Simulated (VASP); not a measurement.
# Cr (Im-3m) in VASP: notebook

Cr is run at these levels: PBE; tasks: single point.

All numbers are computed with VASP 6.6.1; they aren't measurements. Logs are shortened: lines on timing, memory, paths and dates and some standing lists are left out, and cuts for length are marked.

## (1) The cell of the first run

Symmetry: Im-3m, No. 229, cubic system. The conventional cell has a = 2.849 Å, b = 2.849 Å, c = 2.849 Å, α = 90.00°, β = 90.00°, γ = 90.00°. Cr (site symmetry m-3m) has 14 Cr at 2.47 to 2.85 Å within 3.3 Å.

## (2) Single point, PBE

INCAR

```
PREC = Accurate
ENCUT = 500
EDIFF = 1E-6
ISMEAR = -1
SIGMA = 0.1
LREAL = F
LASPH = T
NELM = 120
ALGO = Normal
ISIF = 2
LWAVE = F
LCHARG = T
GGA = PE
LELF = T
LVHAR = T
NBANDS = 12
GGA_COMPAT = F
```

KPOINTS

```
regular mesh
0
Gamma
  12 12 12
```

POSCAR

```
Cr
1.0
   -1.4243177237      1.4243177237      1.4243177237
    1.4243177237     -1.4243177237      1.4243177237
    1.4243177237      1.4243177237     -1.4243177237
Cr
1
Direct
    0.0000000000      0.0000000000      0.0000000000
```

Potentials or basis: VASP PAW PBE potentials, release 64 (Cr_pv).

Started as:

```bash
> cat potpaw_PBE.64/Cr_pv/POTCAR > POTCAR
> mpirun -np 1 vasp_std > vasp.out
```

OUTCAR:

```text
PREC = Accurate
   ENCUT = 500
   EDIFF = 1E-6
   ISMEAR = -1
   LREAL = F
   LASPH = T
   NELM = 120
   ISIF = 2
   GGA = PE

 ion  position               nearest neighbor table
   1  0.000  0.000  0.000-

  LATTYP: Found a body centered cubic cell.
 ALAT       =     2.8486354474

  Lattice vectors:

 A1 = (  -1.4243177237,   1.4243177237,   1.4243177237)
 A2 = (   1.4243177237,  -1.4243177237,   1.4243177237)
 A3 = (   1.4243177237,   1.4243177237,  -1.4243177237)

Analysis of symmetry for initial positions (statically):
=====================================================================
 Subroutine PRICEL returns:
 Original cell was already a primitive cell.

 Routine SETGRP: Setting up the symmetry group for a
 body centered cubic supercell.

 Subroutine GETGRP returns: Found 48 space group operations
 (whereof 48 operations were pure point group operations)
 out of a pool of 48 trial point group operations.

The static configuration has the point symmetry O_h .

Analysis of symmetry for dynamics (positions and initial velocities):
=====================================================================
 Subroutine PRICEL returns:
 Original cell was already a primitive cell.

 Routine SETGRP: Setting up the symmetry group for a
 body centered cubic supercell.

 Subroutine GETGRP returns: Found 48 space group operations
 (whereof 48 operations were pure point group operations)
 out of a pool of 48 trial point group operations.

The dynamic configuration has the point symmetry O_h .

 Subroutine INISYM returns: Found 48 space group operations
 (whereof 48 operations are pure point group operations),
 and found     1 'primitive' translations

----------------------------------------------------------------------------------------

                                     Primitive cell

  volume of cell :      11.5579

  direct lattice vectors                    reciprocal lattice vectors
    -1.424317724  1.424317724  1.424317724     0.000000000  0.351045270  0.351045270
     1.424317724 -1.424317724  1.424317724     0.351045270  0.000000000  0.351045270
     1.424317724  1.424317724 -1.424317724     0.351045270  0.351045270  0.000000000

  length of vectors
     2.466990664  2.466990664  2.466990664     0.496452982  0.496452982  0.496452982

  position of ions in fractional coordinates (direct lattice)
     0.000000000  0.000000000  0.000000000

  ion indices of the primitive-cell ions
   primitive index   ion index
                 1           1

[... 72 lines left out ...]
   LREAL  =      F    real-space projection
   EDIFFG = 0.1E-04   stopping-criterion for IOM
   NSW    =      0    number of steps for IOM
   IBRION =     -1    ionic relax: 0-MD 1-quasi-New 2-CG
   NFREE  =      0    steps in history (QN), initial steepest desc. (CG)
   ISIF   =      2    stress and relaxation
   ISYM   =      2    0-nonsym 1-usesym 2-fastsym
   POTIM  = 0.5000    time-step for ionic-motion
   TEBEG  =    0.0;   TEEND  =   0.0 temperature during run
   PSTRESS=    0.0 pullay stress
   NELECT =      12.0000    total number of electrons
   NUPDOWN=      -1.0000    fix difference up-down
   EMIN   =  10.00;   EMAX   =-10.00  energy-range for DOS
   EFERMI =   0.00;   METHOD = LEGACY
   ISMEAR =    -1;   SIGMA  =   0.10  broadening in eV -4-tet -1-fermi 0-gaus
   EFERMI_NEDOS =   21; number of points for ismear=-14 and -15
   IALGO  =     38    algorithm
   IMIX   =      4    mixing-type and parameters
     AMIX     =   0.40;   BMIX     =  1.00
     AMIX_MAG =   1.60;   BMIX_MAG =  1.00
  volume/ion in A,a.u.               =      11.56        78.00
  Fermi-wavevector in a.u.,A,eV,Ry     =   1.657709  3.132616 37.388811  2.748000
  Thomas-Fermi vector in A             =   2.745415
   LORBIT       =      0    0 simple, 1 ext, 2 COOP (PROOUT), +10 PAW based schemes
   GGA     = PE    functional components
   LHFCALC =     F    Hartree Fock is set to
   AEXX    =    0.0000 exact exchange contribution
   IVDW    =     0    specifies the selected vdW correction
   LEPSILON=     F    determine dielectric tensor
   LRPA    =     F    only Hartree local field effects (RPA)
 non-spin polarized calculation
  energy-cutoff  :      500.00
  volume of cell :       11.56
 maximum number of plane-waves:       321
 NGX is ok and might be reduce to    18
   NGX =  9   NGY =  9   NGZ =  9

 number of electron      11.9999993 magnetization

 Free energy of the ion-electron system (eV)
  ---------------------------------------------------
  ext. energy  EPLUGINS =         0.00000000
  ---------------------------------------------------
  free energy    TOTEN  =        -9.52886950 eV

  energy without entropy =       -9.50705331  energy(sigma->0) =       -9.51796141

 E-fermi :  10.9447     XC(G=0): -13.6679

 val. band max:       10.8577776205   @ k =   0.1667   0.0000   0.0000
 cond. band min:      11.0270767165   @ k =  -0.3333   0.3333   0.2500
 fundamental gap:      0.1692990960
 Fermi energy:        10.9446864067

 k-point     1 :       0.0000    0.0000    0.0000
  band No.  band energies     occupation
      1     -31.7447      2.00000
      2     -31.7447      2.00000
      3     -31.7447      2.00000
      4       3.1094      2.00000
      5      10.0673      1.99969
      6      10.0673      1.99969
      7      10.0673      1.99969
      8      12.1207      0.00002
      9      12.1207      0.00002
     10      18.0982      0.00000
     11      33.2600      0.00000
     12      33.2600      0.00000
[... 331 lines left out ...]
 k-point    24 :       0.4167    0.0833    0.0833
  band No.  band energies     occupation
      1     -32.5964      2.00000
      2     -32.0739      2.00000
      3     -31.8094      2.00000
      4       7.0107      2.00000
      5       8.4457      2.00000
      6      10.7949      1.63440
      7      12.2113      0.00001
      8      12.4757      0.00000
      9      15.5531      0.00000
     10      18.0913      0.00000
     11      20.8440      0.00000
     12      26.8560      0.00000

 [... further k-points ...]
[... 5 lines left out ...]
  --------------------------------------------------------------------------------------
  -------------------------------------------------------------------------------------
  Total       -0.0659572     -0.0659572     -0.0659572      0.0000000      0.0000000      0.0000000
  in kB       -9.1430782     -9.1430782     -9.1430782      0.0000000      0.0000000      0.0000000
  external PRESSURE =      -9.1430782 kB  Pullay stress =       0.0000000 kB

 VOLUME and BASIS-vectors are now :
 -----------------------------------------------------------------------------
  energy-cutoff  :      500.00
  volume of cell :       11.56
      direct lattice vectors                 reciprocal lattice vectors
    -1.424317724  1.424317724  1.424317724     0.000000000  0.351045270  0.351045270
     1.424317724 -1.424317724  1.424317724     0.351045270  0.000000000  0.351045270
     1.424317724  1.424317724 -1.424317724     0.351045270  0.351045270  0.000000000

 POSITION                                       TOTAL-FORCE (eV/Angst)
 -----------------------------------------------------------------------------------
      0.00000      0.00000      0.00000        -0.000000      0.000000     -0.000000
 -----------------------------------------------------------------------------------
    total drift:                                0.000000      0.000000      0.000000

  FREE ENERGIE OF THE ION-ELECTRON SYSTEM (eV)
  ---------------------------------------------------
  free  energy   TOTEN  =        -9.5288695008 eV

  energy  without entropy=       -9.5070533128  energy(sigma->0) =       -9.51796141
```

OSZICAR:

```text
N       E                     dE             d eps       ncg     rms          rms(c)
DAV:   1     0.808577581419E+02    0.80858E+02   -0.69718E+03  1752   0.116E+03
DAV:   2    -0.989232462391E+01   -0.90750E+02   -0.86929E+02  1764   0.294E+02
DAV:   3    -0.111930868261E+02   -0.13008E+01   -0.12943E+01  1908   0.425E+01
DAV:   4    -0.111996504421E+02   -0.65636E-02   -0.65634E-02  1856   0.305E+00
DAV:   5    -0.111997258220E+02   -0.75380E-04   -0.75380E-04  1872   0.301E-01    0.129E+01
DAV:   6    -0.955564073484E+01    0.16441E+01   -0.43830E+00  1808   0.354E+01    0.202E+00
DAV:   7    -0.953870550228E+01    0.16935E-01   -0.55105E-02  1764   0.328E+00    0.106E+00
DAV:   8    -0.952895080457E+01    0.97547E-02   -0.26751E-03  1884   0.837E-01    0.140E-01
DAV:   9    -0.952887335821E+01    0.77446E-04   -0.57040E-04  1748   0.378E-01    0.385E-02
DAV:  10    -0.952887438647E+01   -0.10283E-05   -0.90771E-06  1832   0.412E-02    0.824E-03
DAV:  11    -0.952886942353E+01    0.49629E-05   -0.61216E-07   924   0.126E-02    0.107E-03
DAV:  12    -0.952886950078E+01   -0.77250E-07   -0.20059E-08   876   0.207E-03
   1 F= -.95288695E+01 E0= -.95179614E+01  d E =-.218162E-01
```

stdout:

```text
POSCAR found type information on POSCAR Cr
 POSCAR found :  1 types and       1 ions
 scaLAPACK will be used
 LDA part: xc-table for (Slater+PW92), standard interpolation
 POSCAR, INCAR and KPOINTS ok, starting setup
 FFT: planning ... GRIDC
 FFT: planning ... GRID_SOFT
 FFT: planning ... GRID
 WAVECAR not read
 entering main loop
```

It took 5 s on 1 thread of Intel Xeon 6975P-C (Granite Rapids), shared host; peak memory 0.12 GiB.

What came out:

| Quantity | Value |
| --- | --- |
| Free energy | -9.5289 eV |
| Pressure | -0.9 GPa |
| Band gap on the k mesh | zero (band 6 reaches 13.42 eV, above the bottom of band 7 at 10.07 eV) |

Caveat: the run has no spin polarisation. Spin polarisation is off, so any magnetic state and its effect on volume and gap are missing.

## (3) Single point, PBE

INCAR

```
SYSTEM = Cr
PREC = Accurate
ENCUT = 500
EDIFF = 1E-6
ISMEAR = -1
SIGMA = 0.1
LREAL = .FALSE.
LASPH = .TRUE.
NELM = 120
ALGO = Normal
ISIF = 2
LWAVE = .FALSE.
LCHARG = .TRUE.
GGA = PE
LELF = .TRUE.
LVHAR = .TRUE.
NBANDS = 12
GGA_COMPAT = .FALSE.
```

KPOINTS

```
Automatic mesh
0
G
  15 15 15
  0 0 0
```

POSCAR is that of step 2.

Potentials or basis: VASP PAW PBE potentials, release 64 (Cr_pv).

Started as:

```bash
> cat potpaw_PBE.64/Cr_pv/POTCAR > POTCAR
> mpirun -np 1 vasp_std > vasp.out
```

OUTCAR:

```text
SYSTEM = Cr
   PREC = Accurate
   ENCUT = 500
   EDIFF = 1E-6
   ISMEAR = -1
   LREAL = .FALSE.
   LASPH = .TRUE.
   NELM = 120
   ISIF = 2
   GGA = PE

 ion  position               nearest neighbor table
   1  0.000  0.000  0.000-

  LATTYP: Found a body centered cubic cell.
 ALAT       =     2.8486354474

  Lattice vectors:

 A1 = (  -1.4243177237,   1.4243177237,   1.4243177237)
 A2 = (   1.4243177237,  -1.4243177237,   1.4243177237)
 A3 = (   1.4243177237,   1.4243177237,  -1.4243177237)

Analysis of symmetry for initial positions (statically):
[... 529 lines left out ...]
      5       8.6166      2.00000
      6       9.8451      1.99997
      7      12.0654      0.00003
      8      12.7074      0.00000
      9      16.6723      0.00000
     10      18.0810      0.00000
     11      20.8010      0.00000
     12      24.8647      0.00000

 [... further k-points ...]
[... 5 lines left out ...]
  --------------------------------------------------------------------------------------
  -------------------------------------------------------------------------------------
  Total       -0.0465442     -0.0465442     -0.0465442     -0.0000000      0.0000000      0.0000000
  in kB       -6.4520223     -6.4520223     -6.4520223     -0.0000000      0.0000000      0.0000000
  external PRESSURE =      -6.4520223 kB  Pullay stress =       0.0000000 kB

 VOLUME and BASIS-vectors are now :
 -----------------------------------------------------------------------------
  energy-cutoff  :      500.00
  volume of cell :       11.56
      direct lattice vectors                 reciprocal lattice vectors
    -1.424317724  1.424317724  1.424317724     0.000000000  0.351045270  0.351045270
     1.424317724 -1.424317724  1.424317724     0.351045270  0.000000000  0.351045270
     1.424317724  1.424317724 -1.424317724     0.351045270  0.351045270  0.000000000

 POSITION                                       TOTAL-FORCE (eV/Angst)
 -----------------------------------------------------------------------------------
      0.00000      0.00000      0.00000        -0.000000     -0.000000      0.000000
 -----------------------------------------------------------------------------------
    total drift:                                0.000000      0.000000      0.000000

  FREE ENERGIE OF THE ION-ELECTRON SYSTEM (eV)
  ---------------------------------------------------
  free  energy   TOTEN  =        -9.5247511351 eV

  energy  without entropy=       -9.4966670329  energy(sigma->0) =       -9.51070908
```

OSZICAR:

```text
N       E                     dE             d eps       ncg     rms          rms(c)
DAV:   1     0.799729612472E+02    0.79973E+02   -0.69196E+03  2896   0.116E+03
DAV:   2    -0.100098838841E+02   -0.89983E+02   -0.86805E+02  2956   0.297E+02
DAV:   3    -0.111905435966E+02   -0.11807E+01   -0.11759E+01  3196   0.407E+01
DAV:   4    -0.111967181894E+02   -0.61746E-02   -0.61745E-02  3060   0.294E+00
DAV:   5    -0.111967944076E+02   -0.76218E-04   -0.76219E-04  3136   0.298E-01    0.129E+01
DAV:   6    -0.955173078416E+01    0.16451E+01   -0.43574E+00  3028   0.353E+01    0.200E+00
DAV:   7    -0.953478456290E+01    0.16946E-01   -0.54623E-02  2952   0.319E+00    0.105E+00
DAV:   8    -0.952485626774E+01    0.99283E-02   -0.26786E-03  3112   0.837E-01    0.147E-01
DAV:   9    -0.952475297030E+01    0.10330E-03   -0.65483E-04  2960   0.408E-01    0.403E-02
DAV:  10    -0.952475726636E+01   -0.42961E-05   -0.10177E-05  3008   0.437E-02    0.101E-02
DAV:  11    -0.952475105081E+01    0.62155E-05   -0.85621E-07  1568   0.150E-02    0.111E-03
DAV:  12    -0.952475113507E+01   -0.84251E-07   -0.24453E-08  1460   0.226E-03
   1 F= -.95247511E+01 E0= -.95107091E+01  d E =-.280841E-01
```

stdout:

```text
POSCAR found type information on POSCAR Cr
 POSCAR found :  1 types and       1 ions
 scaLAPACK will be used
 LDA part: xc-table for (Slater+PW92), standard interpolation
 POSCAR, INCAR and KPOINTS ok, starting setup
 FFT: planning ... GRIDC
 FFT: planning ... GRID_SOFT
 FFT: planning ... GRID
 WAVECAR not read
 entering main loop
```

Wall time 7.2 s (1 thread of Intel Xeon 6975P-C (Granite Rapids), shared host); peak memory 0.12 GiB.

Results:

```yaml
Free_energy: -9.5248 eV
Pressure: -0.6 GPa
Band_gap_on_the_k_mesh: zero (band 6 reaches 13.29 eV, above the bottom of band 7 at 10.06 eV)
```

Levels at points of the mesh, in eV from the Fermi level:
| k point | band 2 | band 3 | band 4 | band 5 | band 6 | band 7 | band 8 | band 9 | band 10 | band 11 |
| --- | --- | --- | --- | --- | --- | --- | --- | --- | --- | --- |
| (0.00, 0.00, 0.00) | -42.71 | -42.71 | -7.85 | -0.90 | -0.90 | -0.90 | 1.15 | 1.15 | 7.13 | 22.30 |

Caveat: the run has no spin polarisation.

## (4) Single point, PBE

INCAR

```
ALGO = Normal
EDIFF = 1E-6
ENCUT = 500
GGA = PE
GGA_COMPAT = F
ISIF = 2
ISMEAR = -1
LASPH = T
LCHARG = F
LREAL = F
LWAVE = F
NBANDS = 12
NELM = 120
PREC = Accurate
SIGMA = 0.1
```

KPOINTS

```
k-points
0
Gamma
  15 15 15
```

POSCAR is that of step 3.

Started as:

```bash
> cat potpaw_PBE.64/Cr_pv/POTCAR > POTCAR
> mpirun -np 1 vasp_std > vasp.out
```

Run time: 7.4 s. Hardware: 1 thread of Intel Xeon 6975P-C (Granite Rapids), shared host; peak memory 0.12 GiB.

Results (log left out):

```yaml
Free_energy: -9.5248 eV
Pressure: -0.6 GPa
Band_gap_on_the_k_mesh: zero (band 6 reaches 13.29 eV, above the bottom of band 7 at 10.06 eV)
```

Levels at points of the mesh, in eV from the Fermi level:
```
           k point  band 4  band 5  band 6  band 7  band 8  band 9
(0.00, 0.00, 0.00)   -7.85   -0.90   -0.90   -0.90    1.15    1.15
```

Caveat: the run has no spin polarisation. Spin polarisation is off, so any magnetic state and its effect on volume and gap are missing.
